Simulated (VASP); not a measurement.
# GaAs (F-43m) in VASP: single point with r2SCAN

Aim: the single point of GaAs with r2SCAN.

Everything below comes from runs of VASP 6.6.1. Logs are shortened: lines on timing, memory, paths and dates and some standing lists are left out, and cuts for length are marked.

### 1 The cell of the first run

It takes space group F-43m (No. 216, cubic). The conventional cell has a = 5.750 Å, b = 5.750 Å, c = 5.750 Å, α = 90.00°, β = 90.00°, γ = 90.00°. Within 3.3 Å of Ga (site symmetry -43m) lie 4 As at 2.49 Å. Within 3.3 Å of As (site symmetry -43m) lie 4 Ga at 2.49 Å.

### 2 Single point, r2SCAN

Contents of POSCAR:

```
GaAs
1.0
    0.0000000000      2.8750910496      2.8750910496
    2.8750910496      0.0000000000      2.8750910496
    2.8750910496      2.8750910496      0.0000000000
Ga As
1 1
Direct
    0.0000000000      0.0000000000      0.0000000000
    0.2500000000      0.2500000000      0.2500000000
```

Contents of INCAR.step1:

```
SYSTEM = GaAs
  PREC = Accurate
  ENCUT = 550
  ISMEAR = 0
  SIGMA = 0.1
  LREAL = .FALSE.
  LASPH = .TRUE.
  NELM = 120
  NBANDS = 16
  GGA = PE
  ALGO = Normal
  EDIFF = 1E-5
  LWAVE = .TRUE.
  LCHARG = .FALSE.
  GGA_COMPAT = .FALSE.
```

Contents of INCAR.step2:

```
SYSTEM = GaAs
  PREC = Accurate
  ENCUT = 550
  EDIFF = 1E-6
  ISMEAR = 0
  SIGMA = 0.1
  LREAL = .FALSE.
  LASPH = .TRUE.
  NELM = 120
  ALGO = Normal
  ISIF = 2
  LWAVE = .FALSE.
  LCHARG = .FALSE.
  METAGGA = R2SCAN
  LMIXTAU = .TRUE.
  NBANDS = 16
  ISTART = 1
  GGA_COMPAT = .FALSE.
```

Contents of KPOINTS:

```
regular mesh
0
G
  6 6 6
  0 0 0
```

Potentials or basis: VASP PAW PBE potentials, release 64 (Ga_d, As).

On the command line:

```
cat potpaw_PBE.64/Ga_d/POTCAR potpaw_PBE.64/As/POTCAR > POTCAR
cp INCAR.step1 INCAR
mpirun -np 1 vasp_std > vasp.out
cp INCAR.step2 INCAR
mpirun -np 1 vasp_std > vasp.out
```

OUTCAR:

```text
SYSTEM = GaAs
   PREC = Accurate
   ENCUT = 550
   EDIFF = 1E-6
   ISMEAR = 0
   LREAL = .FALSE.
   LASPH = .TRUE.
   NELM = 120
   ISIF = 2
   METAGGA = R2SCAN
   ISTART = 1

 ion  position               nearest neighbor table
   1  0.000  0.000  0.000-   2 2.49   2 2.49   2 2.49   2 2.49
   2  0.250  0.250  0.250-   1 2.49   1 2.49   1 2.49   1 2.49

  LATTYP: Found a face centered cubic cell.
 ALAT       =     5.7501820992

  Lattice vectors:

 A1 = (   0.0000000000,   2.8750910496,   2.8750910496)
 A2 = (   2.8750910496,   0.0000000000,   2.8750910496)
 A3 = (   2.8750910496,   2.8750910496,   0.0000000000)

Analysis of symmetry for initial positions (statically):
=====================================================================
 Subroutine PRICEL returns:
 Original cell was already a primitive cell.

 Routine SETGRP: Setting up the symmetry group for a
 face centered cubic supercell.

 Subroutine GETGRP returns: Found 24 space group operations
 (whereof 24 operations were pure point group operations)
 out of a pool of 48 trial point group operations.

The static configuration has the point symmetry T_d .

Analysis of symmetry for dynamics (positions and initial velocities):
=====================================================================
 Subroutine PRICEL returns:
 Original cell was already a primitive cell.

 Routine SETGRP: Setting up the symmetry group for a
 face centered cubic supercell.

 Subroutine GETGRP returns: Found 24 space group operations
 (whereof 24 operations were pure point group operations)
 out of a pool of 48 trial point group operations.

The dynamic configuration has the point symmetry T_d .

 Subroutine INISYM returns: Found 24 space group operations
 (whereof 24 operations are pure point group operations),
 and found     1 'primitive' translations

----------------------------------------------------------------------------------------

                                     Primitive cell

  volume of cell :      47.5319

  direct lattice vectors                    reciprocal lattice vectors
     0.000000000  2.875091050  2.875091050    -0.173907536  0.173907536  0.173907536
     2.875091050  0.000000000  2.875091050     0.173907536 -0.173907536  0.173907536
     2.875091050  2.875091050  0.000000000     0.173907536  0.173907536 -0.173907536

  length of vectors
     4.065992755  4.065992755  4.065992755     0.301216688  0.301216688  0.301216688

  position of ions in fractional coordinates (direct lattice)
     0.000000000  0.000000000  0.000000000
     0.250000000  0.250000000  0.250000000

  ion indices of the primitive-cell ions
   primitive index   ion index
                 1           1
                 2           2

----------------------------------------------------------------------------------------

 KPOINTS: regular mesh

Automatic generation of k-mesh.
 Grid dimensions read from file:
 generate k-points for:    6    6    6

 Generating k-lattice:

  Cartesian coordinates                     Fractional coordinates (reciprocal lattice)
    -0.028984589  0.028984589  0.028984589     0.166666667  0.000000000  0.000000000
     0.028984589 -0.028984589  0.028984589     0.000000000  0.166666667  0.000000000
     0.028984589  0.028984589 -0.028984589     0.000000000  0.000000000  0.166666667

  Length of vectors
     0.050202781  0.050202781  0.050202781

  Shift w.r.t. Gamma in fractional coordinates (k-lattice)
     0.000000000  0.000000000  0.000000000

 Subroutine IBZKPT returns following result:
 ===========================================

 Found     16 irreducible k-points:

 Following reciprocal coordinates:
            Coordinates               Weight
  0.000000  0.000000  0.000000      1.000000
  0.166667  0.000000  0.000000      8.000000
  0.333333  0.000000  0.000000      8.000000
  0.500000  0.000000  0.000000      4.000000
  0.166667  0.166667  0.000000      6.000000
  0.333333  0.166667  0.000000     24.000000
[... 8 lines left out ...]
 -0.333333  0.333333  0.166667     24.000000
 -0.333333  0.500000  0.166667     12.000000
   k-points           NKPTS =     16   k-points in BZ     NKDIM =     16   number of bands    NBANDS=     16
   number of dos      NEDOS =    301   number of ions     NIONS =      2
   total plane-waves  NPLWV =  32768
   dimension x,y,z NGX =    32 NGY =   32 NGZ =   32
   dimension x,y,z NGXF=    64 NGYF=   64 NGZF=   64
   ions per type =               1   1
   NGX,Y,Z   is equivalent  to a cutoff of  13.08, 13.08, 13.08 a.u.
   NGXF,Y,Z  is equivalent  to a cutoff of  26.17, 26.17, 26.17 a.u.
 SYSTEM =  GaAs
   PREC   = accura    normal or accurate (medium, high low for compatibility)
   ISTART =      1    job   : 0-new  1-cont  2-samecut
   ICHARG =      0    charge: 1-file 2-atom 10-const
   ISPIN  =      1    spin polarized calculation?
   LNONCOLLINEAR =      F non collinear calculations
   LSORBIT =      F    spin-orbit coupling
   LASPH  =      T    aspherical Exc in radial PAW
   ENCUT  =  550.0 eV  40.42 Ry    6.36 a.u.   7.78  7.78  7.78*2*pi/ulx,y,z
   NELM   =    120;   NELMIN=  2; NELMDL=  0     # of ELM steps
   EDIFF  = 0.1E-05   stopping-criterion for ELM
   LREAL  =      F    real-space projection
   EDIFFG = 0.1E-04   stopping-criterion for IOM
   NSW    =      0    number of steps for IOM
   IBRION =     -1    ionic relax: 0-MD 1-quasi-New 2-CG
   NFREE  =      0    steps in history (QN), initial steepest desc. (CG)
   ISIF   =      2    stress and relaxation
   ISYM   =      2    0-nonsym 1-usesym 2-fastsym
   POTIM  = 0.5000    time-step for ionic-motion
   TEBEG  =    0.0;   TEEND  =   0.0 temperature during run
   PSTRESS=    0.0 pullay stress
   NELECT =      18.0000    total number of electrons
   NUPDOWN=      -1.0000    fix difference up-down
   EMIN   =  10.00;   EMAX   =-10.00  energy-range for DOS
   EFERMI =   0.00;   METHOD = LEGACY
   ISMEAR =     0;   SIGMA  =   0.10  broadening in eV -4-tet -1-fermi 0-gaus
   EFERMI_NEDOS =   21; number of points for ismear=-14 and -15
   IALGO  =     38    algorithm
   IMIX   =      4    mixing-type and parameters
     AMIX     =   0.40;   BMIX     =  1.00
     AMIX_MAG =   1.60;   BMIX_MAG =  1.00
  volume/ion in A,a.u.               =      23.77       160.38
  Fermi-wavevector in a.u.,A,eV,Ry     =   1.184415  2.238221 19.086796  1.402840
  Thomas-Fermi vector in A             =   2.320630
   LORBIT       =      0    0 simple, 1 ext, 2 COOP (PROOUT), +10 PAW based schemes
   METAGGA = R2SCAN    functional components
   LHFCALC =     F    Hartree Fock is set to
   AEXX    =    0.0000 exact exchange contribution
   IVDW    =     0    specifies the selected vdW correction
   LEPSILON=     F    determine dielectric tensor
   LRPA    =     F    only Hartree local field effects (RPA)
 non-spin polarized calculation
 Gauss-broadening in eV      SIGMA  =   0.10
  energy-cutoff  :      550.00
  volume of cell :       47.53
 maximum number of plane-waves:      1411
   NGX = 15   NGY = 15   NGZ = 15

 number of electron      17.9999994 magnetization

 Free energy of the ion-electron system (eV)
  ---------------------------------------------------
  ext. energy  EPLUGINS =         0.00000000
  ---------------------------------------------------
  free energy    TOTEN  =       -27.01779731 eV

  energy without entropy =      -27.01779717  energy(sigma->0) =      -27.01779724

 E-fermi :   3.5246     XC(G=0): -10.0108

 val. band max:        3.2195317469   @ k =   0.0000   0.0000   0.0000
 cond. band min:       3.8121302763   @ k =   0.0000   0.0000   0.0000
 fundamental gap:      0.5925985294
 Fermi energy:         3.5246449702

 k-point     1 :       0.0000    0.0000    0.0000
  band No.  band energies     occupation
      1     -11.9473      2.00000
      2     -11.9473      2.00000
      3     -11.9473      2.00000
      4     -11.8706      2.00000
      5     -11.8706      2.00000
      6      -9.6263      2.00000
[... 8 lines left out ...]
     15      13.7250      0.00000
     16      13.7250      0.00000

 k-point     2 :       0.1667    0.0000    0.0000
  band No.  band energies     occupation
      1     -11.9671      2.00000
      2     -11.9419      2.00000
      3     -11.9419      2.00000
      4     -11.8706      2.00000
      5     -11.8706      2.00000
      6      -9.3137      2.00000
[... 8 lines left out ...]
     15      12.7105      0.00000
     16      12.7105      0.00000

 k-point     3 :       0.3333    0.0000    0.0000
  band No.  band energies     occupation
      1     -12.0023      2.00000
      2     -11.9328      2.00000
      3     -11.9328      2.00000
      4     -11.8691      2.00000
      5     -11.8691      2.00000
      6      -8.5137      2.00000
[... 8 lines left out ...]
     15      13.3188      0.00000
     16      13.3188      0.00000

 k-point     4 :       0.5000    0.0000    0.0000
  band No.  band energies     occupation
      1     -12.0182      2.00000
      2     -11.9293      2.00000
      3     -11.9293      2.00000
      4     -11.8673      2.00000
      5     -11.8673      2.00000
      6      -7.9321      2.00000
[... 8 lines left out ...]
     15      15.5224      0.00000
     16      15.5224      0.00000
[... 172 lines left out ...]
 k-point    14 :       0.5000    0.3333    0.1667
  band No.  band energies     occupation
      1     -12.0248      2.00000
      2     -11.9223      2.00000
      3     -11.9164      2.00000
      4     -11.8793      2.00000
      5     -11.8650      2.00000
      6      -7.8754      2.00000
[... 8 lines left out ...]
     15      14.7219      0.00000
     16      16.7127      0.00000

 k-point    15 :      -0.3333    0.3333    0.1667
  band No.  band energies     occupation
      1     -12.0319      2.00000
      2     -11.9214      2.00000
      3     -11.9118      2.00000
      4     -11.8774      2.00000
      5     -11.8671      2.00000
      6      -7.4048      2.00000
[... 8 lines left out ...]
     15      15.8161      0.00000
     16      16.2835      0.00000

 k-point    16 :      -0.3333    0.5000    0.1667
  band No.  band energies     occupation
      1     -12.0402      2.00000
      2     -11.9146      2.00000
      3     -11.9058      2.00000
      4     -11.8837      2.00000
      5     -11.8638      2.00000
      6      -7.1856      2.00000
[... 8 lines left out ...]
     15      15.7372      0.00000
     16      17.0253      0.00000

------------------------ aborting loop because EDIFF is reached ----------------------------------------

  FORCE on cell =-STRESS in cart. coord.  units (eV):
  Direction    XX          YY          ZZ          XY          YZ          ZX
  --------------------------------------------------------------------------------------
  -------------------------------------------------------------------------------------
  Total       -0.8429067     -0.8429067     -0.8429067      0.0000000      0.0000000     -0.0000000
  in kB      -28.4122268    -28.4122268    -28.4122268      0.0000000      0.0000000     -0.0000000
  external PRESSURE =     -28.4122268 kB  Pullay stress =       0.0000000 kB

 VOLUME and BASIS-vectors are now :
 -----------------------------------------------------------------------------
  energy-cutoff  :      550.00
  volume of cell :       47.53
      direct lattice vectors                 reciprocal lattice vectors
     0.000000000  2.875091050  2.875091050    -0.173907536  0.173907536  0.173907536
     2.875091050  0.000000000  2.875091050     0.173907536 -0.173907536  0.173907536
     2.875091050  2.875091050  0.000000000     0.173907536  0.173907536 -0.173907536

 POSITION                                       TOTAL-FORCE (eV/Angst)
 -----------------------------------------------------------------------------------
      0.00000      0.00000      0.00000        -0.000000     -0.000000     -0.000000
      1.43755      1.43755      1.43755         0.000000      0.000000      0.000000
 -----------------------------------------------------------------------------------
    total drift:                               -0.000000     -0.000000     -0.000000

  FREE ENERGIE OF THE ION-ELECTRON SYSTEM (eV)
  ---------------------------------------------------
  free  energy   TOTEN  =       -27.0177973087 eV

  energy  without entropy=      -27.0177971705  energy(sigma->0) =      -27.01779724
```

Run time: 44 s. Hardware: 1 thread of AMD EPYC 7R13 (Zen 3), shared host; peak memory 0.16 GiB.

What came out:

```
Free energy            : -27.0178 eV
Pressure               : -2.8 GPa
Band gap on the k mesh : 0.59 eV
```

Caveat: semilocal functionals underestimate gaps, and a narrow one can read as zero; the PAW data sets were made with another functional, which shifts forces and pressure a little.
